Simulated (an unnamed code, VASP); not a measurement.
GaN in VASP and in the unnamed code

POSCAR

```
GaN
1.0
    3.0876054770      0.0000000000      0.0000000000
   -1.5438027385      2.6739447799      0.0000000000
    0.0000000000      0.0000000000      5.1058422989
Ga N
2 2
Direct
    0.3333333333      0.6666666667      0.9991101046
    0.6666666667      0.3333333333      0.4991101046
    0.3333333333      0.6666666667      0.3758898954
    0.6666666667      0.3333333333      0.8758898954
```

File INCAR.step1:

```
PREC = Accurate
ENCUT = 520
ISMEAR = 0
SIGMA = 0.05
LREAL = F
LASPH = T
NELM = 60
NBANDS = 26
GGA = PE
ALGO = Normal
EDIFF = 1E-4
LWAVE = T
LCHARG = F
```

File INCAR.step2:

```
PREC = Accurate
ENCUT = 520
EDIFF = 1E-6
ISMEAR = 0
SIGMA = 0.05
LREAL = F
LASPH = T
NELM = 60
ALGO = Normal
ISIF = 2
LWAVE = F
LCHARG = F
METAGGA = R2SCAN
LMIXTAU = T
NBANDS = 26
ISTART = 1
```

File KPOINTS:

```
regular mesh
0
Gamma
  12 12 6
```

Input for the unnamed code:

```yaml
crystal:
  lattice:
    - [3.087605477, 0.0, 0.0]
    - [-1.5438027385, 2.6739447799, 0.0]
    - [0.0, 0.0, 5.1058422989]
  atoms:
    - { symbol: Ga, position: [0.3333333333, 0.6666666667, 0.9991101046] }
    - { symbol: Ga, position: [0.6666666667, 0.3333333333, 0.4991101046] }
    - { symbol: "N", position: [0.3333333333, 0.6666666667, 0.3758898954] }
    - { symbol: "N", position: [0.6666666667, 0.3333333333, 0.8758898954] }
basis:
  ecutwfc: 500
kpoints:
  mp_grid: { grid: [12, 12, 6] }
hamiltonian:
  xc: r2scan
scf:
  occupations: { method: gaussian, width: 0.05 }
output:
  forces: true
  stress: true
  eigenvalues: true
```

Change from the starting cell: strain -0.030 along x and y, -0.015 along z, atoms carried along.

Alike in both runs: task single point; functional r2SCAN; k mesh 12 × 12 × 6; occupations gaussian, width 0.05 eV; no spin polarisation.

|  | VASP | unnamed code |
| --- | --- | --- |
| version | VASP 6.6.1 | unnamed code |
| potentials or method | VASP PAW PBE potentials, release 64 (Ga_d, N) | scalar-relativistic, plane waves, PAW |
| plane-wave cutoff (eV) | 520 | 500 |
| valence electrons in the cell | 36 | 36 |

VASP gave:

- gap on the k mesh at the Fermi level (eV): 2.82
- least direct gap on the mesh (eV): 2.82
- pressure (GPa): 19.1
- traceless stress, the component that is largest in VASP (GPa): -5.27
- rms of the force components (eV/Å): 0.147

What did the unnamed code give for the same quantities?

gap on the k mesh at the Fermi level (eV): 2.83; least direct gap on the mesh (eV): 2.83; pressure (GPa): 17.7; traceless stress, the component that is largest in VASP (GPa): -5.15; rms of the force components (eV/Å): 0.140.

VASP's potentials were made for PBE, not for r2SCAN. Atom by atom the forces differ by 0.007 eV/Å (rms over components). With one functional, cell and mesh, what is left measures potentials, basis and numerics.

Run times:

|  | VASP | unnamed code |
| --- | --- | --- |
| wall time | not given | 6.8 s |
| run on | 1 core | 2 threads |
| processor | AMD EPYC 9R45 (Zen 5) | virtual AMD Turin (Zen 5) |
| launch command | `mpirun -np 1 vasp_std > vasp.out` | `dft run input.yaml --threads 2 --pin off --max-ram 5120MiB --backend cpu --events-out ev --progress --plain --runs-dir out` |

Each time is that of a single run on a host shared with other jobs, which can slow it. A run may also have computed things that aren't shown. The unnamed code was a development build.
